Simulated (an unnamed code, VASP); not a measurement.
## Two plane-wave programs on Ga3Sb

```
CELL_PARAMETERS angstrom
-2.15880 2.15880 4.76048
2.15880 -2.15880 4.76048
2.15880 2.15880 -4.76048
ATOMIC_POSITIONS crystal
Sb 0.98988 0.98782 0.98848
Ga 0.50142 0.49933 0.00629
Ga 0.25441 0.74652 0.49721
Ga 0.75319 0.25337 0.50832
```

Change from the starting cell: atoms moved at random, drawn with an rms of 0.05 Å.

Alike in both runs: task single point; functional PBE; k mesh 9 × 9 × 9; occupations fermi-dirac, width 0.05 eV; no spin polarisation.

```csv
,VASP,unnamed code
version,VASP 6.6.1,unnamed code
potentials or method,"VASP PAW PBE potentials, release 64 (Sb, Ga_d)",unnamed-code PAW
plane-wave cutoff (eV),520,420
valence electrons in the cell,44,54
```

|  | VASP | unnamed code | unnamed code less VASP |
| --- | --- | --- | --- |
| gap on the k mesh at the Fermi level (eV) | none | none | - |
| pressure (GPa) | -0.5 | -0.5 | 0.00 |
| traceless stress, the component that is largest in VASP (GPa) | 0.51 | 0.52 | +0.005 |
| rms of the force components (eV/Å) | 0.068 | 0.067 | -0.0011 |

Atom by atom the forces differ by 0.001 eV/Å (rms over components). A gap of «none» marks a metal or a gap that the smearing closes. With one functional, cell and mesh, what is left measures potentials, basis and numerics. VASP's potentials hold 44 valence electrons a cell and the unnamed code's 54, so a difference there can come from the potentials and not from the codes.

Spin-orbit coupling is off throughout.

Cost of the runs:

- unnamed code: 75 s of wall time on 2 threads of an Arm Neoverse V1, started by `dft run input.yaml --threads 2 --pin off --max-ram 5120MiB --backend cpu --events-out ev --progress --plain --runs-dir out`.

Each run was timed once on a shared host, so it is rough. A time includes anything else that the run computed. The unnamed code was a development build. These times show the scale of the cost.
